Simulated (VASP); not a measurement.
# Al in VASP: single point with PBE+D3(BJ)

Aim: the single point of Al with PBE+D3(BJ).

All numbers are computed with VASP 6.6.1; they aren't measurements. Logs are shortened: lines on timing, memory, paths and dates and some standing lists are left out, and cuts for length are marked.

### Step 1. The cell of the first run

The cell holds a slab with vacuum, 4 atoms: a = 2.902 Å, b = 2.902 Å, c = 29.180 Å, α = 90.00°, β = 90.00°, γ = 120.00°.

### Step 2. Single point, PBE+D3(BJ)

INCAR reads:

```
PREC     = Accurate       # precision mode
ENCUT    = 400            # plane-wave cutoff, eV
EDIFF    = 1E-6           # SCF threshold, eV
ISMEAR   = 1              # smearing method
SIGMA    = 0.1            # smearing width, eV
LREAL    = False          # projectors in reciprocal space
LASPH    = True           # aspherical terms in the spheres
NELM     = 120            # most SCF steps
ALGO     = Normal         # electronic algorithm
ISIF     = 2              # what is computed and relaxed
LWAVE    = False          # write WAVECAR
LCHARG   = False          # write CHGCAR
LDIPOL   = True         
IDIPOL   = 3            
DIPOL    = 0.5 0.5 0.665
GGA      = PE             # functional
IVDW     = 12             # dispersion correction
NBANDS   = 14             # bands
GGA_COMPAT= False        
NELMDL   = -8
```

KPOINTS reads:

```
regular mesh
0
Gamma
  15 15 1
```

POSCAR reads:

```
Al
1.0
    1.4511078730      2.5133925632      0.0000000000
   -2.9022157459      0.0000000000      0.0000000000
    0.0000000000      0.0000000000     29.1803216518
Al
4
Direct
    0.6666666667      0.3333333333      0.5488098833
    0.3333333333      0.6666666667      0.6253529509
    0.0000000000      1.0000000000      0.7034962332
    0.6666666667      0.3333333333      0.7820916542
```

Potentials or basis: VASP PAW PBE potentials, release 64 (Al).

Command:

```
$ cat potpaw_PBE.64/Al/POTCAR > POTCAR
$ mpirun -np 1 vasp_std > vasp.out
```

OUTCAR:

```text
PREC = Accurate
   ENCUT = 400
   EDIFF = 1E-6
   ISMEAR = 1
   LREAL = False
   LASPH = True
   NELM = 120
   ISIF = 2
   GGA = PE
   IVDW = 12
   NELMDL = -8
 IVDW          = 12

 ion  position               nearest neighbor table
   1  0.667  0.333  0.549-   2 2.79   2 2.79   2 2.79
   2  0.333  0.667  0.625-   1 2.79   1 2.79   1 2.79   3 2.83   3 2.83   3 2.83
   3  0.000  0.000  0.703-   2 2.83   2 2.83   2 2.83   4 2.84   4 2.84   4 2.84
   4  0.667  0.333  0.782-   3 2.84   3 2.84   3 2.84

  LATTYP: Found a hexagonal cell.
 ALAT       =     2.9022157459
 C/A-ratio  =    10.0544977378

  Lattice vectors:

 A1 = (   1.4511078730,   2.5133925632,   0.0000000000)
 A2 = (  -2.9022157459,   0.0000000000,   0.0000000000)
 A3 = (   0.0000000000,   0.0000000000,  29.1803216518)

Analysis of symmetry for initial positions (statically):
=====================================================================
 Subroutine PRICEL returns:
 Original cell was already a primitive cell.

 Routine SETGRP: Setting up the symmetry group for a
 hexagonal supercell.

 Subroutine GETGRP returns: Found  6 space group operations
 (whereof  6 operations were pure point group operations)
 out of a pool of 24 trial point group operations.

The static configuration has the point symmetry C_3v.

Analysis of symmetry for dynamics (positions and initial velocities):
=====================================================================
 Subroutine PRICEL returns:
 Original cell was already a primitive cell.

 Routine SETGRP: Setting up the symmetry group for a
 hexagonal supercell.

 Subroutine GETGRP returns: Found  6 space group operations
 (whereof  6 operations were pure point group operations)
 out of a pool of 24 trial point group operations.

The dynamic configuration has the point symmetry C_3v.

 Subroutine INISYM returns: Found  6 space group operations
 (whereof  6 operations are pure point group operations),
 and found     1 'primitive' translations

----------------------------------------------------------------------------------------

                                     Primitive cell

  volume of cell :     212.8532

  direct lattice vectors                    reciprocal lattice vectors
     1.451107873  2.513392563  0.000000000     0.000000000  0.397868608  0.000000000
    -2.902215746  0.000000000  0.000000000    -0.344564322  0.198934304  0.000000000
     0.000000000  0.000000000 29.180321652     0.000000000  0.000000000  0.034269670

  length of vectors
     2.902215746  2.902215746 29.180321652     0.397868608  0.397868608  0.034269670

  position of ions in fractional coordinates (direct lattice)
     0.666666667  0.333333333  0.548809883
     0.333333333  0.666666667  0.625352951
     0.000000000  0.000000000  0.703496233
     0.666666667  0.333333333  0.782091654

[... 104 lines left out ...]
   LHFCALC =     F    Hartree Fock is set to
   AEXX    =    0.0000 exact exchange contribution
   IVDW    =    12    specifies the selected vdW correction
   LEPSILON=     F    determine dielectric tensor
   LRPA    =     F    only Hartree local field effects (RPA)
 non-spin polarized calculation
 Methfessel and Paxton  Order N= 1 SIGMA  =   0.10
  energy-cutoff  :      400.00
  volume of cell :      212.85
 maximum number of plane-waves:      3911
 NGX is ok and might be reduce to    20

 dipolmoment           0.000000      0.000000      0.000006 electrons x Angstroem

 number of electron      12.0000000 magnetization

 dipolmoment           0.000000      0.000000     -0.001048 electrons x Angstroem

 Free energy of the ion-electron system (eV)
  ---------------------------------------------------
  ext. energy  EPLUGINS =         0.00000000
  ---------------------------------------------------
  free energy    TOTEN  =       -14.17147472 eV

  energy without entropy =      -14.16796043  energy(sigma->0) =      -14.17030329

 E-fermi :  -0.2227     XC(G=0):  -3.8257

 val. band max:       -0.2472215589   @ k =   0.3333   0.2000   0.0000
 cond. band min:      -0.2090756354   @ k =   0.2667   0.2000   0.0000
 fundamental gap:      0.0381459235
 Fermi energy:        -0.2226741271

 k-point     1 :       0.0000    0.0000    0.0000
  band No.  band energies     occupation
      1     -10.9702      2.00000
      2      -9.8844      2.00000
      3      -8.1241      2.00000
      4      -5.7722      2.00000
      5      -3.3744      2.00000
      6      -0.3567      2.06741
      7       2.1543      0.00000
      8       3.3863      0.00000
      9       3.7334      0.00000
     10       4.3562      0.00000
     11       4.4873      0.00000
     12       5.7998      0.00000
     13       5.8754      0.00000
     14       7.7023      0.00000
[... 377 lines left out ...]
      1      -4.5958      2.00000
      2      -4.5475      2.00000
      3      -3.5649      2.00000
      4      -3.5386      2.00000
      5      -2.0644      2.00000
      6      -1.4984      2.00000
      7      -0.2909      1.90695
      8       0.1880     -0.00000
      9       0.8704     -0.00000
     10       1.2665     -0.00000
     11       2.5363      0.00000
     12       2.8212      0.00000
     13       3.0549      0.00000
     14       4.8837      0.00000

 [... further k-points ...]

------------------------ aborting loop because EDIFF is reached ----------------------------------------

 vacuum level on the upper side and lower side of the slab       (xc-potential included)        -0.166        -0.142

 Edisp (eV)   -1.00075

 E8    (eV) :    -0.4636

  FORCE on cell =-STRESS in cart. coord.  units (eV):
  Direction    XX          YY          ZZ          XY          YZ          ZX
  --------------------------------------------------------------------------------------
  -------------------------------------------------------------------------------------
  Total      -2.62093    -2.62093    -0.24661    -0.00000    -0.00000    -0.00000
  in kB     -19.72810   -19.72810    -1.85624    -0.00000    -0.00000    -0.00000
  external pressure =      -13.77 kB  Pullay stress =        0.00 kB

 VOLUME and BASIS-vectors are now :
 -----------------------------------------------------------------------------
  energy-cutoff  :      400.00
  volume of cell :      212.85
      direct lattice vectors                 reciprocal lattice vectors
     1.451107873  2.513392563  0.000000000     0.000000000  0.397868608  0.000000000
    -2.902215746  0.000000000  0.000000000    -0.344564322  0.198934304  0.000000000
     0.000000000  0.000000000 29.180321652     0.000000000  0.000000000  0.034269670

 POSITION                                       TOTAL-FORCE (eV/Angst)
 -----------------------------------------------------------------------------------
      0.00000      1.67560     16.01445        -0.000000     -0.000000     -0.132151
     -1.45111      0.83780     18.24800        -0.000000      0.000000      0.305406
      0.00000      0.00000     20.52825         0.000000     -0.000000     -0.113854
      0.00000      1.67560     22.82169         0.000000      0.000000     -0.059401
 -----------------------------------------------------------------------------------
    total drift:                                0.000000      0.000000      0.000016

  FREE ENERGIE OF THE ION-ELECTRON SYSTEM (eV)
  ---------------------------------------------------
  free  energy   TOTEN  =       -15.1722286979 eV

  energy  without entropy=      -15.1687144069  energy(sigma->0) =      -15.17105727

 vacuum level on the upper side and lower side of the slab         3.619         3.644
```

OSZICAR:

```text
N       E                     dE             d eps       ncg     rms          rms(c)
DAV:   1     0.263705283608E+02    0.26371E+02   -0.32767E+03   756   0.480E+02
DAV:   2    -0.133057925941E+02   -0.39676E+02   -0.36799E+02  1098   0.917E+01
DAV:   3    -0.147680012469E+02   -0.14622E+01   -0.14374E+01   994   0.175E+01
DAV:   4    -0.148189231565E+02   -0.50922E-01   -0.50904E-01  1102   0.417E+00
[... 18 lines left out ...]
DAV:  23    -0.141714593323E+02   -0.12929E-04   -0.61762E-07   788   0.225E-03    0.675E-04
DAV:  24    -0.141714707834E+02   -0.11451E-04   -0.81206E-07   770   0.173E-03    0.290E-04
DAV:  25    -0.141714732208E+02   -0.24374E-05   -0.96295E-08   780   0.676E-04    0.350E-04
DAV:  26    -0.141714744702E+02   -0.12494E-05   -0.61800E-08   720   0.533E-04    0.652E-05
DAV:  27    -0.141714747237E+02   -0.25349E-06   -0.36226E-09   658   0.205E-04
   1 F= -.15172229E+02 E0= -.15171057E+02  d E =-.351429E-02
```

Wall time 89 s (1 thread of Intel Xeon 8481C, shared host); peak memory 0.27 GiB.

What came out:

```yaml
Free_energy: -15.1722 eV
Largest_force: 0.305 eV/Å
Band_gap_on_the_k_mesh: zero (bands 6 and 7 overlap by 1.94 eV)
Dispersion_energy_per_atom: -0.250 eV
```

Forces on the atoms (eV/Å):
```
Al   0.000  0.000 -0.132
Al   0.000  0.000  0.305
Al   0.000  0.000 -0.114
Al   0.000  0.000 -0.059
```

The gap in the log of VASP goes by the Fermi energy; the results here count the filled bands.